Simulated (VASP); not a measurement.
Set up this calculation in VASP 6.6.1, as the native input.

| Quantity | Value |
| --- | --- |
| Task | relaxation of cell and atoms |
| Functional | LDA |
| Potentials or basis | VASP PAW LDA potentials, release 64 (Ta_pv) |
| Cutoff | 600 eV |
| k mesh | 32 × 32 × 32 |
| Occupations | gaussian, width 0.3 eV |
| Spin | no spin polarisation |
| Dipole correction | no |
| Further INCAR settings | ALGO = Fast; EDIFF = 1e-07; IBRION = 2; EDIFFG = -0.005; NSW = 80; ISIF = 3 |

The structure of Ta lies in POSCAR:

```
Ta
1.0
   -1.6550000000      1.6550000000      1.6550000000
    1.6550000000     -1.6550000000      1.6550000000
    1.6550000000      1.6550000000     -1.6550000000
Ta
1
Direct
    0.0000000000      0.0000000000      0.0000000000
```

The input as run:

INCAR

```
  PREC = Accurate
  ENCUT = 600
  EDIFF = 1E-7
  ISMEAR = 0
  SIGMA = 0.3
  LREAL = False
  LASPH = True
  NELM = 100
  ALGO = Fast
  ISIF = 3
  LWAVE = False
  LCHARG = False
  GGA = CA
  IBRION = 2
  NSW = 80
  EDIFFG = -0.005
```

KPOINTS

```
regular mesh
0
Gamma
  32 32 32
```

Potentials or basis: VASP PAW LDA potentials, release 64 (Ta_pv).

Run with:

```sh
$ cat potpaw_LDA.64/Ta_pv/POTCAR > POTCAR
$ mpirun -np 1 vasp_std > vasp.out
```

It gave:

```json
{
 "Relaxed volume": "17.31 Å³/atom",
 "Relaxed cell": "a = 2.822 Å, b = 2.822 Å, c = 2.822 Å, α = 109.47°, β = 109.47°, γ = 109.47°",
 "Space group after relaxing (to 0.1 Å)": "Im-3m (No. 229)",
 "Energy gained by relaxing": "24.9 meV/atom",
 "Ionic steps": "4",
 "Pressure after relaxing": "0.0 GPa",
 "Band gap on the k mesh": "zero (an odd number of electrons rules out a gap without spin polarisation)"
}
```

Caveat: so wide a smearing shifts energies and pressures; spin-orbit coupling is left out, which moves the levels of the heavy elements.

Run time: 2.3 min on 1 thread of Intel(R) Xeon(R) 6975P-C (Granite Rapids) (shared host), peak memory 0.33 GiB.
